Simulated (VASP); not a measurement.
# Hf in VASP: single point with PBE

Aim: the single point of Hf with PBE.

Program: VASP 6.6.1. These are calculated values, not measurements. Logs are shortened: lines on timing, memory, paths and dates and some standing lists are left out, and cuts for length are marked.

**1. The cell of the first run**

The cell holds a slab with vacuum, 8 atoms: a = 6.410 Å, b = 5.068 Å, c = 18.950 Å, α = 90.00°, β = 90.00°, γ = 90.00°.

**2. Single point, PBE**

File INCAR:

```
  PREC = Accurate
  ENCUT = 400
  EDIFF = 1E-6
  ISMEAR = 0
  SIGMA = 0.1
  LREAL = False
  LASPH = True
  NELM = 120
  ALGO = Normal
  ISIF = 2
  LWAVE = False
  LCHARG = False
  LDIPOL = True
  IDIPOL = 3
  DIPOL = 0.5 0.5 0.302
  GGA = PE
  NBANDS = 50
  GGA_COMPAT = False
  NELMDL = -8
```

File KPOINTS:

```
regular mesh
0
Gamma
  4 5 1
```

File POSCAR:

```
Hf
1.0
    6.4096340743      0.0000000000      0.0000000000
    0.0000000000      5.0676933206      0.0000000000
    0.0000000000      0.0000000000     18.9500687204
Hf
8
Direct
    0.0000000000      0.7500000000      0.2110810287
    0.5000000000      0.7500000000      0.2110810287
    0.2500000000      0.2500000000      0.2599014843
    0.7500000000      0.2500000000      0.2599014843
    0.2500000000      0.7500000000      0.3455348617
    0.7500000000      0.7500000000      0.3455348617
    0.0000000000      0.2500000000      0.3931420424
    0.5000000000      0.2500000000      0.3931420424
```

Potentials or basis: VASP PAW PBE potentials, release 64 (Hf_pv).

The run is started by

```bash
> cat potpaw_PBE.64/Hf_pv/POTCAR > POTCAR
> mpirun -np 1 vasp_std > vasp.out
```

OUTCAR:

```text
PREC = Accurate
   ENCUT = 400
   EDIFF = 1E-6
   ISMEAR = 0
   LREAL = False
   LASPH = True
   NELM = 120
   ISIF = 2
   GGA = PE
   NELMDL = -8

 ion  position               nearest neighbor table
   1  0.000  0.750  0.211-   5 3.01   6 3.01   3 3.14   4 3.14   3 3.14   4 3.14   2 3.20   2 3.20

   2  0.500  0.750  0.211-   5 3.01   6 3.01   3 3.14   4 3.14   3 3.14   4 3.14   1 3.20   1 3.20

   3  0.250  0.250  0.260-   7 2.99   8 2.99   5 3.01   5 3.01   1 3.14   1 3.14   2 3.14   2 3.14
                             4 3.20   4 3.20
   4  0.750  0.250  0.260-   7 2.99   8 2.99   6 3.01   6 3.01   1 3.14   1 3.14   2 3.14   2 3.14
                             3 3.20   3 3.20
   5  0.250  0.750  0.346-   3 3.01   3 3.01   1 3.01   2 3.01   8 3.13   7 3.13   7 3.13   8 3.13
                             6 3.20   6 3.20
   6  0.750  0.750  0.346-   4 3.01   4 3.01   1 3.01   2 3.01   8 3.13   7 3.13   7 3.13   8 3.13
                             5 3.20   5 3.20
   7  0.000  0.250  0.393-   3 2.99   4 2.99   5 3.13   6 3.13   5 3.13   6 3.13   8 3.20   8 3.20

   8  0.500  0.250  0.393-   3 2.99   4 2.99   5 3.13   6 3.13   5 3.13   6 3.13   7 3.20   7 3.20

  LATTYP: Found a simple orthorhombic cell.
 ALAT       =     5.0676933206
 B/A-ratio  =     1.2648030709
 C/A-ratio  =     3.7393874336

  Lattice vectors:

 A1 = (   0.0000000000,  -5.0676933206,   0.0000000000)
 A2 = (   6.4096340743,   0.0000000000,   0.0000000000)
 A3 = (   0.0000000000,   0.0000000000,  18.9500687204)

Analysis of symmetry for initial positions (statically):
=====================================================================
 Subroutine PRICEL returns following result:

  LATTYP: Found a simple orthorhombic cell.
 ALAT       =     3.2048170372
 B/A-ratio  =     1.5812738331
 C/A-ratio  =     5.9129955004

  Lattice vectors:

 A1 = (   3.2048170372,   0.0000000000,   0.0000000000)
 A2 = (   0.0000000000,   5.0676933206,   0.0000000000)
 A3 = (   0.0000000000,   0.0000000000,  18.9500687204)

   2 primitive cells build up your supercell.

 Routine SETGRP: Setting up the symmetry group for a
 simple orthorhombic supercell.

 Subroutine GETGRP returns: Found  4 space group operations
 (whereof  2 operations were pure point group operations)
 out of a pool of  8 trial point group operations.

The static configuration has the point symmetry C_1h.
 The point group associated with its full space group is C_2v.

Analysis of symmetry for dynamics (positions and initial velocities):
=====================================================================
 Subroutine PRICEL returns following result:

  LATTYP: Found a simple orthorhombic cell.
 ALAT       =     3.2048170372
 B/A-ratio  =     1.5812738331
 C/A-ratio  =     5.9129955004

  Lattice vectors:

 A1 = (   3.2048170372,   0.0000000000,   0.0000000000)
 A2 = (   0.0000000000,   5.0676933206,   0.0000000000)
 A3 = (   0.0000000000,   0.0000000000,  18.9500687204)

   2 primitive cells build up your supercell.

 Routine SETGRP: Setting up the symmetry group for a
 simple orthorhombic supercell.

 Subroutine GETGRP returns: Found  4 space group operations
 (whereof  2 operations were pure point group operations)
 out of a pool of  8 trial point group operations.

The dynamic configuration has the point symmetry C_1h.
 The point group associated with its full space group is C_2v.

 Subroutine INISYM returns: Found  4 space group operations
 (whereof  2 operations are pure point group operations),
 and found     2 'primitive' translations

----------------------------------------------------------------------------------------

                                     Primitive cell

  volume of cell :     307.7686

  direct lattice vectors                    reciprocal lattice vectors
     3.204817037  0.000000000  0.000000000     0.312030293  0.000000000  0.000000000
     0.000000000  5.067693321  0.000000000     0.000000000  0.197328437  0.000000000
     0.000000000  0.000000000 18.950068720     0.000000000  0.000000000  0.052770257

  length of vectors
     3.204817037  5.067693321 18.950068720     0.312030293  0.197328437  0.052770257

  position of ions in fractional coordinates (direct lattice)
     0.000000000  0.750000000  0.211081029
     0.500000000  0.250000000  0.259901484
     0.500000000  0.750000000  0.345534862
     0.000000000  0.250000000  0.393142042

  ion indices of the primitive-cell ions
   primitive index   ion index
                 1           1
                 2           3
                 3           5
                 4           7

----------------------------------------------------------------------------------------

 KPOINTS: regular mesh

Automatic generation of k-mesh.
 Grid dimensions read from file:
 generate k-points for:    4    5    1

 Generating k-lattice:

  Cartesian coordinates                     Fractional coordinates (reciprocal lattice)
     0.039003787  0.000000000  0.000000000     0.250000000  0.000000000  0.000000000
     0.000000000  0.039465687  0.000000000     0.000000000  0.200000000  0.000000000
     0.000000000  0.000000000  0.052770257     0.000000000  0.000000000  1.000000000

  Length of vectors
     0.039003787  0.039465687  0.052770257

  Shift w.r.t. Gamma in fractional coordinates (k-lattice)
     0.000000000  0.000000000  0.000000000

 Subroutine IBZKPT returns following result:
 ===========================================

 Found      9 irreducible k-points:

 Following reciprocal coordinates:
            Coordinates               Weight
  0.000000  0.000000  0.000000      1.000000
  0.250000  0.000000  0.000000      2.000000
  0.500000  0.000000  0.000000      1.000000
  0.000000  0.200000  0.000000      2.000000
  0.250000  0.200000  0.000000      4.000000
  0.500000  0.200000  0.000000      2.000000
  0.000000  0.400000  0.000000      2.000000
  0.250000  0.400000  0.000000      4.000000
  0.500000  0.400000  0.000000      2.000000
   k-points           NKPTS =      9   k-points in BZ     NKDIM =      9   number of bands    NBANDS=     50
   number of dos      NEDOS =    301   number of ions     NIONS =      8
   total plane-waves  NPLWV = 190512
   dimension x,y,z NGX =    42 NGY =   36 NGZ =  126
   dimension x,y,z NGXF=    84 NGYF=   72 NGZF=  252
   ions per type =               8
   NGX,Y,Z   is equivalent  to a cutoff of  10.89, 11.81, 11.05 a.u.
   NGXF,Y,Z  is equivalent  to a cutoff of  21.79, 23.62, 22.11 a.u.
 SYSTEM =  unknown system
   PREC   = accura    normal or accurate (medium, high low for compatibility)
   ISTART =      0    job   : 0-new  1-cont  2-samecut
   ICHARG =      2    charge: 1-file 2-atom 10-const
   ISPIN  =      1    spin polarized calculation?
   LNONCOLLINEAR =      F non collinear calculations
   LSORBIT =      F    spin-orbit coupling
   LASPH  =      T    aspherical Exc in radial PAW
   ENCUT  =  400.0 eV  29.40 Ry    5.42 a.u.  10.45  8.26 30.90*2*pi/ulx,y,z
   NELM   =    120;   NELMIN=  2; NELMDL= -8     # of ELM steps
   EDIFF  = 0.1E-05   stopping-criterion for ELM
   LREAL  =      F    real-space projection
   EDIFFG = 0.1E-04   stopping-criterion for IOM
   NSW    =      0    number of steps for IOM
   IBRION =     -1    ionic relax: 0-MD 1-quasi-New 2-CG
   NFREE  =      0    steps in history (QN), initial steepest desc. (CG)
   ISIF   =      2    stress and relaxation
   ISYM   =      2    0-nonsym 1-usesym 2-fastsym
   POTIM  = 0.5000    time-step for ionic-motion
   TEBEG  =    0.0;   TEEND  =   0.0 temperature during run
   PSTRESS=    0.0 pullay stress
   NELECT =      80.0000    total number of electrons
   NUPDOWN=      -1.0000    fix difference up-down
   EMIN   =  10.00;   EMAX   =-10.00  energy-range for DOS
   EFERMI =   0.00;   METHOD = LEGACY
   ISMEAR =     0;   SIGMA  =   0.10  broadening in eV -4-tet -1-fermi 0-gaus
   EFERMI_NEDOS =   21; number of points for ismear=-14 and -15
   IALGO  =     38    algorithm
   IMIX   =      4    mixing-type and parameters
     AMIX     =   0.40;   BMIX     =  1.00
     AMIX_MAG =   1.60;   BMIX_MAG =  1.00
  volume/ion in A,a.u.               =      76.94       519.23
  Fermi-wavevector in a.u.,A,eV,Ry     =   0.829252  1.567060  9.356175  0.687659
  Thomas-Fermi vector in A             =   1.941768
   LORBIT       =      0    0 simple, 1 ext, 2 COOP (PROOUT), +10 PAW based schemes
   GGA     = PE    functional components
   LHFCALC =     F    Hartree Fock is set to
   AEXX    =    0.0000 exact exchange contribution
   IVDW    =     0    specifies the selected vdW correction
   LEPSILON=     F    determine dielectric tensor
   LRPA    =     F    only Hartree local field effects (RPA)
 non-spin polarized calculation
 Gauss-broadening in eV      SIGMA  =   0.10
  energy-cutoff  :      400.00
  volume of cell :      615.54
 maximum number of plane-waves:     11245
 NGX is ok and might be reduce to    42

 dipolmoment           0.000000      0.000000     -0.003251 electrons x Angstroem

 number of electron      79.9999998 magnetization

 dipolmoment           0.000000      0.000000      0.005474 electrons x Angstroem

 Free energy of the ion-electron system (eV)
  ---------------------------------------------------
  ext. energy  EPLUGINS =         0.00000000
  ---------------------------------------------------
  free energy    TOTEN  =       -71.84234453 eV

  energy without entropy =      -71.78077442  energy(sigma->0) =      -71.81155947

 E-fermi :  -1.2006     XC(G=0):  -4.3571

 val. band max:       -1.2108070466   @ k =   0.5000   0.2000   0.0000
 cond. band min:      -1.1752505386   @ k =   0.2500   0.0000   0.0000
 fundamental gap:      0.0355565079
 Fermi energy:        -1.2005765872

 k-point     1 :       0.0000    0.0000    0.0000
  band No.  band energies     occupation
      1     -32.5079      2.00000
      2     -32.4895      2.00000
      3     -32.4691      2.00000
      4     -32.4351      2.00000
      5     -32.3929      2.00000
      6     -32.3903      2.00000
[... 42 lines left out ...]
     49       0.1862      0.00000
     50       0.3727      0.00000

 k-point     2 :       0.2500    0.0000    0.0000
  band No.  band energies     occupation
      1     -32.5006      2.00000
      2     -32.4859      2.00000
      3     -32.4584      2.00000
      4     -32.4089      2.00000
      5     -32.4087      2.00000
      6     -32.3267      2.00000
[... 42 lines left out ...]
     49      -0.0921      0.00000
     50       0.1688      0.00000

 k-point     3 :       0.5000    0.0000    0.0000
  band No.  band energies     occupation
      1     -32.4877      2.00000
      2     -32.4877      2.00000
      3     -32.4333      2.00000
      4     -32.4333      2.00000
      5     -32.3382      2.00000
      6     -32.3382      2.00000
[... 42 lines left out ...]
     49       0.1169      0.00000
     50       0.1169      0.00000

 k-point     4 :       0.0000    0.2000    0.0000
  band No.  band energies     occupation
      1     -32.5207      2.00000
      2     -32.4890      2.00000
      3     -32.4854      2.00000
      4     -32.4210      2.00000
      5     -32.3997      2.00000
      6     -32.3741      2.00000
[... 42 lines left out ...]
     49       0.1483      0.00000
     50       0.1487      0.00000

 k-point     5 :       0.2500    0.2000    0.0000
  band No.  band energies     occupation
      1     -32.5096      2.00000
      2     -32.4815      2.00000
      3     -32.4768      2.00000
      4     -32.4263      2.00000
      5     -32.3555      2.00000
      6     -32.3479      2.00000
[... 42 lines left out ...]
     49      -0.0800      0.00000
     50       0.1118      0.00000

 k-point     6 :       0.5000    0.2000    0.0000
  band No.  band energies     occupation
      1     -32.4882      2.00000
      2     -32.4882      2.00000
      3     -32.4495      2.00000
      4     -32.4495      2.00000
      5     -32.3107      2.00000
      6     -32.3107      2.00000
[... 42 lines left out ...]
     49      -0.0628      0.00000
     50      -0.0538      0.00000

 k-point     7 :       0.0000    0.4000    0.0000
  band No.  band energies     occupation
      1     -32.5332      2.00000
      2     -32.5064      2.00000
      3     -32.4697      2.00000
      4     -32.4444      2.00000
      5     -32.4290      2.00000
      6     -32.4107      2.00000
[... 42 lines left out ...]
     49       0.0667      0.00000
     50       0.1626      0.00000

 k-point     8 :       0.2500    0.4000    0.0000
  band No.  band energies     occupation
      1     -32.5200      2.00000
      2     -32.4930      2.00000
      3     -32.4727      2.00000
      4     -32.4457      2.00000
      5     -32.3741      2.00000
      6     -32.3588      2.00000
[... 42 lines left out ...]
     49      -0.2831      0.00000
     50       0.1546      0.00000

 k-point     9 :       0.5000    0.4000    0.0000
  band No.  band energies     occupation
      1     -32.4914      2.00000
      2     -32.4914      2.00000
      3     -32.4639      2.00000
      4     -32.4639      2.00000
      5     -32.2916      2.00000
      6     -32.2916      2.00000
[... 42 lines left out ...]
     49      -0.3175      0.00000
     50      -0.3139      0.00000

------------------------ aborting loop because EDIFF is reached ----------------------------------------

 vacuum level on the upper side and lower side of the slab       (xc-potential included)        -0.145        -0.173

  FORCE on cell =-STRESS in cart. coord.  units (eV):
  Direction    XX          YY          ZZ          XY          YZ          ZX
  --------------------------------------------------------------------------------------
  -------------------------------------------------------------------------------------
  Total       -7.9993819     -0.7699945     -0.8279345      0.0000000      0.0000000      0.0000000
  in kB      -20.8215312     -2.0042128     -2.1550245      0.0000000      0.0000000      0.0000000
  external PRESSURE =      -8.3269228 kB  Pullay stress =       0.0000000 kB

 VOLUME and BASIS-vectors are now :
 -----------------------------------------------------------------------------
  energy-cutoff  :      400.00
  volume of cell :      615.54
      direct lattice vectors                 reciprocal lattice vectors
     6.409634074  0.000000000  0.000000000     0.156015147  0.000000000  0.000000000
     0.000000000  5.067693321  0.000000000     0.000000000  0.197328437  0.000000000
     0.000000000  0.000000000 18.950068720     0.000000000  0.000000000  0.052770257

 POSITION                                       TOTAL-FORCE (eV/Angst)
 -----------------------------------------------------------------------------------
      0.00000      3.80077      4.00000         0.000000      0.000000      0.169709
      3.20482      3.80077      4.00000         0.000000     -0.000000      0.169709
      1.60241      1.26692      4.92515        -0.000000      0.000000     -0.070206
      4.80723      1.26692      4.92515        -0.000000      0.000000     -0.070206
      1.60241      3.80077      6.54791         0.000000     -0.000000     -0.042307
      4.80723      3.80077      6.54791         0.000000     -0.000000     -0.042307
      0.00000      1.26692      7.45007         0.000000      0.000000     -0.057196
      3.20482      1.26692      7.45007         0.000000      0.000000     -0.057196
 -----------------------------------------------------------------------------------
    total drift:                                0.000000      0.000000      0.001067

  FREE ENERGIE OF THE ION-ELECTRON SYSTEM (eV)
  ---------------------------------------------------
  free  energy   TOTEN  =       -71.8423445291 eV

  energy  without entropy=      -71.7807744200  energy(sigma->0) =      -71.81155947

 vacuum level on the upper side and lower side of the slab         2.577         2.549
```

It took 7.7 min on 1 thread of Intel Xeon 8481C, shared host; peak memory 0.49 GiB.

Results:

```yaml
Free_energy: -71.8423 eV
Largest_force: 0.170 eV/Å
Band_gap_on_the_k_mesh: zero (bands 40 and 41 overlap by 0.46 eV)
```

Forces in eV/Å, atoms in the order of the input:
```
Hf   0.000  0.000  0.170
Hf   0.000  0.000  0.170
Hf   0.000  0.000 -0.070
Hf   0.000  0.000 -0.070
Hf   0.000  0.000 -0.042
Hf   0.000  0.000 -0.042
Hf   0.000  0.000 -0.057
Hf   0.000  0.000 -0.057
```

Levels at points of the mesh, in eV from the Fermi level:
```csv
k point,band 37,band 38,band 39,band 40,band 41,band 42,band 43,band 44
"(0.00, 0.00, 0.00)",-0.65,-0.37,-0.33,0.12,0.40,0.46,0.79,0.81
"(0.50, 0.00, 0.00)",-0.45,-0.45,-0.36,-0.36,-0.34,-0.34,0.23,0.23
```

Caveat: spin-orbit coupling is left out, which moves the levels of the heavy elements.

The gap in the log of VASP goes by the Fermi energy; the results here count the filled bands.